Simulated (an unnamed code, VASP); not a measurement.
# GeP5 in VASP and in the unnamed code

```
Ge P
1.0
     0.00000    3.61665    3.61665
     3.61665    0.00000    3.61665
     3.61665    3.61665    0.00000
Ge P
1 5
Direct
  0.00000 0.00000 0.00000
  0.75000 0.75000 0.75000
  0.37922 0.37922 0.86233
  0.37922 0.86233 0.37922
  0.86233 0.37922 0.37922
  0.37922 0.37922 0.37922
```

Change from the starting cell: species swapped into the CaAu5 type (F-43m, No. 216).

Alike in both runs: functional PBE; k mesh 4 × 4 × 4; occupations gaussian, width 0.1 eV; no spin polarisation.

The unnamed code relaxed the structure, and its values are those at the end. VASP's run is a single point on that final structure, the one shown.

|  | VASP | unnamed code |
| --- | --- | --- |
| version | VASP 6.6.1 | unnamed code |
| potentials or method | VASP PAW PBE potentials, release 64 (Ge_d, P) | scalar-relativistic, plane waves, PAW |
| plane-wave cutoff (eV) | 520 | 420 |
| valence electrons in the cell | 39 | 39 |

|  | VASP | unnamed code | unnamed code less VASP |
| --- | --- | --- | --- |
| gap on the k mesh at the Fermi level (eV) | none | none | - |
| pressure (GPa) | -0.1 | 0.0 | +0.15 |
| rms of the force components (eV/Å) | 0.012 | 0.002 | -0.0096 |

A gap of «none» marks a metal or a gap that the smearing closes. The functional is the same, so the differences come from potentials, cutoffs and numerics.

The k mesh is coarse, so the values compare programs but aren't converged.

Cost of the runs:

- unnamed code: 35 s of wall time on 1 thread of an Intel Xeon at 2.5 GHz (Skylake/Cascade Lake), started by `dft run input.yaml --threads 1 --pin off --max-ram 2560MiB --backend cpu --events-out ev --progress --plain --runs-dir out`.

Each time is that of a single run on a shared host, so it is rough. The unnamed code's time covers its whole relaxation, of 7 steps. The unnamed code was a development build.
